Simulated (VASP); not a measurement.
# As in VASP: notebook

As is run at these levels: PBE, r2SCAN; tasks: relaxation of cell and atoms, single point.

All numbers are computed with VASP 6.6.1; they aren't measurements. Logs are shortened: lines on timing, memory, paths and dates and some standing lists are left out, and cuts for length are marked.

**1. The cell of the first run**

It takes space group P-3m1 (No. 164, trigonal). The conventional cell has a = 3.375 Å, b = 3.375 Å, c = 4.350 Å, α = 90.00°, β = 90.00°, γ = 120.00°. As (site symmetry 3m) has 12 As at 2.72 to 3.37 Å within 3.6 Å.

The cell was generated, and may not be a known phase.

**2. Relaxation of cell and atoms, PBE**

INCAR

```
SYSTEM = As
PREC     = Accurate       ! precision mode
ENCUT    = 500            ! plane-wave cutoff, eV
EDIFF    = 1E-7           ! SCF threshold, eV
ISMEAR   = 0              ! smearing method
SIGMA    = 0.1            ! smearing width, eV
LREAL    = .False.        ! projectors in reciprocal space
LASPH    = .True.         ! aspherical terms in the spheres
NELM     = 120            ! most SCF steps
ALGO     = Normal         ! electronic algorithm
ISIF     = 3              ! what is computed and relaxed
LWAVE    = .False.        ! write WAVECAR
LCHARG   = .False.        ! write CHGCAR
GGA      = PE             ! functional
IBRION   = 2              ! ionic algorithm
NSW      = 90             ! ionic steps
EDIFFG   = -0.04          ! ionic threshold
GGA_COMPAT= .False.      
NELMIN   = 4
```

KPOINTS

```
regular mesh
0
Gamma
  6 6 4
  0 0 0
```

POSCAR

```
As
1.0
    3.3747869600      0.0000000000      0.0000000000
   -1.6873934800      2.9226512400      0.0000000000
    0.0000000000      0.0000000000      4.3502795500
As
2
Direct
    0.3333333300      0.6666666700      0.7812225700
    0.6666666700      0.3333333300      0.2187774300
```

Potentials or basis: VASP PAW PBE potentials, release 64 (As).

Run with:

```console
> cat potpaw_PBE.64/As/POTCAR > POTCAR
> mpirun -np 1 vasp_std > vasp.out
```

OUTCAR:

```text
SYSTEM = As
   PREC = Accurate
   ENCUT = 500
   EDIFF = 1E-7
   ISMEAR = 0
   LREAL = .False.
   LASPH = .True.
   NELM = 120
   ISIF = 3
   GGA = PE
   IBRION = 2
   NSW = 90
   EDIFFG = -0.04
   NELMIN = 4

 ion  position               nearest neighbor table
   1  0.333  0.667  0.781-   2 2.72   2 2.72   2 2.72
   2  0.667  0.333  0.219-   1 2.72   1 2.72   1 2.72

  LATTYP: Found a hexagonal cell.
 ALAT       =     3.3747869600
 C/A-ratio  =     1.2890530874

  Lattice vectors:

 A1 = (   3.3747869600,   0.0000000000,   0.0000000000)
 A2 = (  -1.6873934800,   2.9226512400,   0.0000000000)
 A3 = (   0.0000000000,   0.0000000000,   4.3502795500)

Analysis of symmetry for initial positions (statically):
=====================================================================
 Subroutine PRICEL returns:
 Original cell was already a primitive cell.

 Routine SETGRP: Setting up the symmetry group for a
 hexagonal supercell.

 Subroutine GETGRP returns: Found 12 space group operations
 (whereof 12 operations were pure point group operations)
 out of a pool of 24 trial point group operations.

The static configuration has the point symmetry D_3d.

Analysis of symmetry for dynamics (positions and initial velocities):
=====================================================================
 Subroutine PRICEL returns:
 Original cell was already a primitive cell.

 Routine SETGRP: Setting up the symmetry group for a
 hexagonal supercell.

 Subroutine GETGRP returns: Found 12 space group operations
 (whereof 12 operations were pure point group operations)
 out of a pool of 24 trial point group operations.

The dynamic configuration has the point symmetry D_3d.

 Subroutine INISYM returns: Found 12 space group operations
 (whereof 12 operations are pure point group operations),
 and found     1 'primitive' translations

----------------------------------------------------------------------------------------

                                     Primitive cell

  volume of cell :      42.9082

  direct lattice vectors                    reciprocal lattice vectors
     3.374786960  0.000000000  0.000000000     0.296315001  0.171077545  0.000000000
    -1.687393480  2.922651240  0.000000000     0.000000000  0.342155091  0.000000000
     0.000000000  0.000000000  4.350279550     0.000000000  0.000000000  0.229870285

  length of vectors
     3.374786960  3.374786960  4.350279550     0.342155091  0.342155091  0.229870285

  position of ions in fractional coordinates (direct lattice)
     0.333333330  0.666666670  0.781222570
     0.666666670  0.333333330  0.218777430

  ion indices of the primitive-cell ions
   primitive index   ion index
                 1           1
                 2           2

----------------------------------------------------------------------------------------

 KPOINTS: regular mesh

Automatic generation of k-mesh.
 Grid dimensions read from file:
 generate k-points for:    6    6    4

 Generating k-lattice:

  Cartesian coordinates                     Fractional coordinates (reciprocal lattice)
     0.049385833  0.028512924  0.000000000     0.166666667 -0.000000000  0.000000000
     0.000000000  0.057025848  0.000000000     0.000000000  0.166666667  0.000000000
     0.000000000  0.000000000  0.057467571     0.000000000  0.000000000  0.250000000

  Length of vectors
     0.057025848  0.057025848  0.057467571

  Shift w.r.t. Gamma in fractional coordinates (k-lattice)
     0.000000000  0.000000000  0.000000000

 Subroutine IBZKPT returns following result:
 ===========================================

 Found     24 irreducible k-points:

 Following reciprocal coordinates:
            Coordinates               Weight
  0.000000  0.000000  0.000000      1.000000
  0.166667  0.000000  0.000000      6.000000
  0.333333  0.000000  0.000000      6.000000
  0.500000  0.000000  0.000000      3.000000
  0.166667  0.166667  0.000000      6.000000
  0.333333  0.166667  0.000000     12.000000
[... 16 lines left out ...]
  0.333333  0.166667  0.500000     12.000000
  0.333333  0.333333  0.500000      2.000000
   k-points           NKPTS =     24   k-points in BZ     NKDIM =     24   number of bands    NBANDS=      9
   number of dos      NEDOS =    301   number of ions     NIONS =      2
   total plane-waves  NPLWV =  25088
   dimension x,y,z NGX =    28 NGY =   28 NGZ =   32
   dimension x,y,z NGXF=    56 NGYF=   56 NGZF=   64
   ions per type =               2
   NGX,Y,Z   is equivalent  to a cutoff of  13.79, 13.79, 12.23 a.u.
   NGXF,Y,Z  is equivalent  to a cutoff of  27.59, 27.59, 24.46 a.u.
 SYSTEM =  As
   PREC   = accura    normal or accurate (medium, high low for compatibility)
   ISTART =      0    job   : 0-new  1-cont  2-samecut
   ICHARG =      2    charge: 1-file 2-atom 10-const
   ISPIN  =      1    spin polarized calculation?
   LNONCOLLINEAR =      F non collinear calculations
   LSORBIT =      F    spin-orbit coupling
   LASPH  =      T    aspherical Exc in radial PAW
   ENCUT  =  500.0 eV  36.75 Ry    6.06 a.u.   6.15  6.15  7.93*2*pi/ulx,y,z
   NELM   =    120;   NELMIN=  4; NELMDL= -5     # of ELM steps
   EDIFF  = 0.1E-06   stopping-criterion for ELM
   LREAL  =      F    real-space projection
   EDIFFG = -.4E-01   stopping-criterion for IOM
   NSW    =     90    number of steps for IOM
   IBRION =      2    ionic relax: 0-MD 1-quasi-New 2-CG
   NFREE  =      1    steps in history (QN), initial steepest desc. (CG)
   ISIF   =      3    stress and relaxation
   ISYM   =      2    0-nonsym 1-usesym 2-fastsym
   POTIM  = 0.5000    time-step for ionic-motion
   TEBEG  =    0.0;   TEEND  =   0.0 temperature during run
   PSTRESS=    0.0 pullay stress
   NELECT =      10.0000    total number of electrons
   NUPDOWN=      -1.0000    fix difference up-down
   EMIN   =  10.00;   EMAX   =-10.00  energy-range for DOS
   EFERMI =   0.00;   METHOD = LEGACY
   ISMEAR =     0;   SIGMA  =   0.10  broadening in eV -4-tet -1-fermi 0-gaus
   EFERMI_NEDOS =   21; number of points for ismear=-14 and -15
   IALGO  =     38    algorithm
   IMIX   =      4    mixing-type and parameters
     AMIX     =   0.40;   BMIX     =  1.00
     AMIX_MAG =   1.60;   BMIX_MAG =  1.00
  volume/ion in A,a.u.               =      21.45       144.78
  Fermi-wavevector in a.u.,A,eV,Ry     =   1.007460  1.903824 13.809593  1.014976
  Thomas-Fermi vector in A             =   2.140267
   LORBIT       =      0    0 simple, 1 ext, 2 COOP (PROOUT), +10 PAW based schemes
   GGA     = PE    functional components
   LHFCALC =     F    Hartree Fock is set to
   AEXX    =    0.0000 exact exchange contribution
   IVDW    =     0    specifies the selected vdW correction
   LEPSILON=     F    determine dielectric tensor
   LRPA    =     F    only Hartree local field effects (RPA)
 conjugate gradient relaxation of ions
 non-spin polarized calculation
 Gauss-broadening in eV      SIGMA  =   0.10
  energy-cutoff  :      500.00
  volume of cell :       42.91
 maximum number of plane-waves:      1120
 NGX is ok and might be reduce to    28

--------------------------------------- Ionic step        1  -------------------------------------------

 number of electron      10.0000001 magnetization

 Free energy of the ion-electron system (eV)
  ---------------------------------------------------
  ext. energy  EPLUGINS =         0.00000000
  ---------------------------------------------------
  free energy    TOTEN  =        -8.50145190 eV

  energy without entropy =       -8.49260158  energy(sigma->0) =       -8.49702674

------------------------ aborting loop because EDIFF is reached ----------------------------------------

  FORCE on cell =-STRESS in cart. coord.  units (eV):
  Direction    XX          YY          ZZ          XY          YZ          ZX
  --------------------------------------------------------------------------------------
  -------------------------------------------------------------------------------------
  Total        0.1625460      0.1625460     -3.0117406      0.0000000      0.0000000      0.0000000
  in kB        6.0694093      6.0694094   -112.4572943      0.0000000      0.0000000      0.0000000
  external PRESSURE =     -33.4394919 kB  Pullay stress =       0.0000000 kB
[... 89 lines left out ...]
  FREE ENERGIE OF THE ION-ELECTRON SYSTEM (eV)
  ---------------------------------------------------
  free  energy   TOTEN  =        -8.8644460076 eV

  energy  without entropy=       -8.8577796544  energy(sigma->0) =       -8.86111283

 E-fermi :   5.8752     XC(G=0): -10.1332

 val. band max:        5.5943643642   @ k =   0.0000   0.1667   0.2500
 cond. band min:       5.8911027345   @ k =   0.3333   0.1667   0.5000
 fundamental gap:      0.2967383704
 Fermi energy:         5.8752471011

 k-point     1 :       0.0000    0.0000    0.0000
  band No.  band energies     occupation
      1      -9.6226      2.00000
      2      -0.3658      2.00000
      3       2.4754      2.00000
      4       4.2712      2.00000
      5       4.2712      2.00000
      6       7.9090      0.00000
      7       8.2265      0.00000
      8       8.2265      0.00000
      9      14.7619      0.00000
[... 265 lines left out ...]
 k-point    24 :       0.3333    0.3333    0.5000
  band No.  band energies     occupation
      1      -5.0163      2.00000
      2      -5.0163      2.00000
      3       0.6599      2.00000
      4       0.7345      2.00000
      5       0.7345      2.00000
      6       4.6875      2.00000
      7      12.1599      0.00000
      8      12.1599      0.00000
      9      14.8539      0.00000

[... ionic steps 4 to 19 ...]

--------------------------------------- Ionic step       20  -------------------------------------------

 number of electron       9.9999998 magnetization

------------------------ aborting loop because EDIFF is reached ----------------------------------------

  FORCE on cell =-STRESS in cart. coord.  units (eV):
  Direction    XX          YY          ZZ          XY          YZ          ZX
  --------------------------------------------------------------------------------------
  -------------------------------------------------------------------------------------
  Total        0.0383420      0.0383420      0.0967284      0.0000000     -0.0000000      0.0000000
  in kB        1.1624517      1.1624517      2.9326114      0.0000000     -0.0000000      0.0000000
  external PRESSURE =       1.7525049 kB  Pullay stress =       0.0000000 kB
[... 57 lines left out ...]
  energy  without entropy=       -9.3113465697  energy(sigma->0) =       -9.31216455

--------------------------------------- Ionic step       22  -------------------------------------------

 number of electron       9.9999998 magnetization

 Free energy of the ion-electron system (eV)
  ---------------------------------------------------
  ext. energy  EPLUGINS =         0.00000000
  ---------------------------------------------------
  free energy    TOTEN  =        -9.31330478 eV

  energy without entropy =       -9.31167349  energy(sigma->0) =       -9.31248914

 E-fermi :   3.5902     XC(G=0):  -8.8247

 val. band max:        3.2899710189   @ k =   0.1667   0.0000   0.5000
 cond. band min:       3.6635596168   @ k =   0.3333   0.0000   0.2500
 fundamental gap:      0.3735885979
 Fermi energy:         3.5901799499

 k-point     1 :       0.0000    0.0000    0.0000
  band No.  band energies     occupation
      1     -10.9240      2.00000
      2      -4.0028      2.00000
      3       0.8270      2.00000
      4       2.2819      2.00000
      5       2.2819      2.00000
      6       4.8292      0.00000
      7       5.8666      0.00000
      8       5.8666      0.00000
      9      11.0252      0.00000
[... 303 lines left out ...]
  FREE ENERGIE OF THE ION-ELECTRON SYSTEM (eV)
  ---------------------------------------------------
  free  energy   TOTEN  =        -9.3133047820 eV

  energy  without entropy=       -9.3116734920  energy(sigma->0) =       -9.31248914

 reached required accuracy - stopping structural energy minimisation
```

Run time: 2 min. Hardware: 1 thread of Intel Xeon 8481C, shared host; peak memory 0.17 GiB.

What came out:

```yaml
Free_energy: -9.3133 eV
Relaxed_volume: 26.81 Å³/atom
Relaxed_cell: a = 3.653 Å, b = 3.653 Å, c = 4.639 Å, α = 90.00°, β = 90.00°, γ = 120.00°
Space_group_after_relaxing_to_0.1_Å: P-3m1 (No. 164)
Energy_gained_by_relaxing: 405.9 meV/atom
Ionic_steps: 22
Pressure_after_relaxing: -0.1 GPa
Largest_force_after_relaxing: 0.005 eV/Å
Band_gap_on_the_k_mesh: zero (bands 5 and 6 overlap by 0.16 eV)
```

Forces in eV/Å, atoms in the order of the input:
```
As   0.000  0.000  0.005
As   0.000  0.000 -0.005
```

The path:
| step | energy change (eV) | largest force (eV/Å) | pressure (GPa) | volume (Å³) |
| --- | --- | --- | --- | --- |
| 1 | 0.0000 | 1.4896 | -3.34 | 42.91 |
| 2 | -0.3393 | 0.6747 | 5.54 | 40.10 |
| 3 | -0.3630 | 0.5797 | 8.14 | 39.51 |
| 4 | -0.3451 | 0.4238 | 14.05 | 38.32 |
| 5 | -0.3683 | 0.2796 | 9.89 | 39.13 |
| 6 | -0.5368 | 0.2356 | 9.79 | 40.63 |
| 7 | -0.5581 | 0.6599 | 9.42 | 41.29 |
| 8 | -0.6808 | 0.3084 | 2.16 | 44.90 |
| 9 | -0.6871 | 0.6016 | 0.04 | 46.29 |
| 10 | -0.6874 | 0.5570 | 0.38 | 46.06 |
| 11 | -0.7095 | 0.5272 | 0.06 | 46.69 |
| 12 | -0.7562 | 0.3326 | -0.72 | 48.58 |
| 13 | -0.7917 | 0.1114 | -0.56 | 52.40 |
| 14 | -0.7919 | 0.2023 | -0.49 | 53.02 |
| 15 | -0.8092 | 0.0260 | -0.25 | 52.80 |
| 16 | -0.8102 | 0.1088 | -0.13 | 52.72 |
| 17 | -0.8102 | 0.1015 | -0.14 | 52.72 |
| 18 | -0.8101 | 0.0678 | 0.61 | 52.44 |
| 19 | -0.8106 | 0.0207 | 0.21 | 52.59 |
| 20 | -0.8110 | 0.0017 | 0.18 | 52.85 |
| 21 | -0.8115 | 0.0431 | 0.09 | 53.39 |
| 22 | -0.8119 | 0.0050 | -0.07 | 53.63 |

Final structure:
```yaml
crystal:
  lattice:
    - [3.65339, 0.00000, 0.00000]
    - [-1.82670, 3.16393, 0.00000]
    - [0.00000, 0.00000, 4.63937]
  atoms:
    - { symbol: As, position: [0.33333, 0.66667, 0.85130] }
    - { symbol: As, position: [0.66667, 0.33333, 0.14870] }
```

Caveat: the k points lie up to 0.34 Å⁻¹ apart in the final cell; the volume moved by over 15 % at a fixed basis, so the end points are rough; this functional lacks dispersion, which binds layers or chains, so the pressure and a relaxed spacing across them are unreliable.

(Continued in part 2 of 2.)

The gap in the log of VASP goes by the Fermi energy; the results here count the filled bands.